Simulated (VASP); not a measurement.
FeO: single point with r2SCAN

FeO:

```
CELL_PARAMETERS angstrom
-1.62319 1.62319 2.11081
1.62319 -1.62319 2.11081
1.62319 1.62319 -2.11081
ATOMIC_POSITIONS crystal
Fe 0.00000 0.00000 0.00000
O 0.50000 0.50000 0.00000
```

```json
{"Program": "VASP 6.6.1", "Task": "single point", "Functional": "r2SCAN", "Potentials or basis": "VASP PAW PBE potentials, release 64 (Fe, O)", "Cutoff": "660 eV", "k mesh": "12 × 12 × 12", "Occupations": "fermi-dirac, width 0.05 eV", "Spin": "collinear spin, ferromagnetic start", "Starting moments": "[3.0, 0.0] μB", "Dipole correction": "no", "Further INCAR settings": "ALGO = Normal; EDIFF = 1e-06; NBANDS = 18"}
```

The pressure is -18.1 GPa, the band gap on the k mesh is zero (filled and empty bands overlap) and the net moment is 4.00 μB per cell. The site moments are Fe +3.68; O +0.26 μB and the valence electrons inside the program's atomic spheres are Fe 6.58; O 4.99.

Stress tensor (GPa, compression positive):
```
-17.32   0.00   0.00
  0.00 -17.32   0.00
  0.00   0.00 -19.52
```

Levels at points of the mesh, in eV from the Fermi level:
Spin up:
```csv
k point,band 6,band 7,band 8,band 9,band 10,band 11,band 12,band 13
"(0.00, 0.00, 0.00)",-4.25,-3.97,-3.97,-3.96,-0.36,15.41,16.30,16.30
"(0.50, 0.00, 0.00)",-3.89,-3.26,-1.59,-1.13,3.90,7.74,11.25,13.13
"(0.50, 0.50, 0.00)",-4.38,-3.98,-3.94,-3.34,4.66,7.98,10.56,13.73
"(0.50, 0.50, 0.50)",-4.16,-4.03,-4.03,-3.98,4.85,9.02,9.75,13.32
```
Spin down:
| k point | band 1 | band 2 | band 3 | band 4 | band 5 | band 6 | band 7 | band 8 | band 9 | band 10 |
| --- | --- | --- | --- | --- | --- | --- | --- | --- | --- | --- |
| (0.00, 0.00, 0.00) | -20.91 | -3.71 | -3.31 | -3.31 | -0.69 | -0.33 | -0.33 | -0.07 | 1.05 | 1.32 |
| (0.50, 0.00, 0.00) | -19.98 | -7.74 | -5.19 | -4.87 | 0.00 | 0.90 | 0.93 | 2.96 | 3.00 | 4.57 |
| (0.50, 0.50, 0.00) | -20.00 | -6.77 | -4.77 | -4.14 | -1.41 | 0.21 | 1.04 | 1.14 | 1.73 | 6.41 |
| (0.50, 0.50, 0.50) | -19.87 | -6.69 | -4.66 | -4.66 | -2.03 | 1.06 | 1.06 | 1.26 | 1.74 | 6.52 |

It took 25 min on 1 thread of Oxide Virtual Turin-like Processor (shared host), peak memory 0.26 GiB.

Caveat: the cell stands under tension; the PAW data sets were made with another functional, which shifts forces and pressure a little; a cell with one magnetic atom can't hold antiferromagnetic order, which such compounds often take; semilocal functionals often make such compounds metallic where correlation or magnetic order opens a gap, which also shifts bond lengths. With open d or f shells a metallic result of r2SCAN can be an artefact of self-interaction; +U or a hybrid may open a gap.
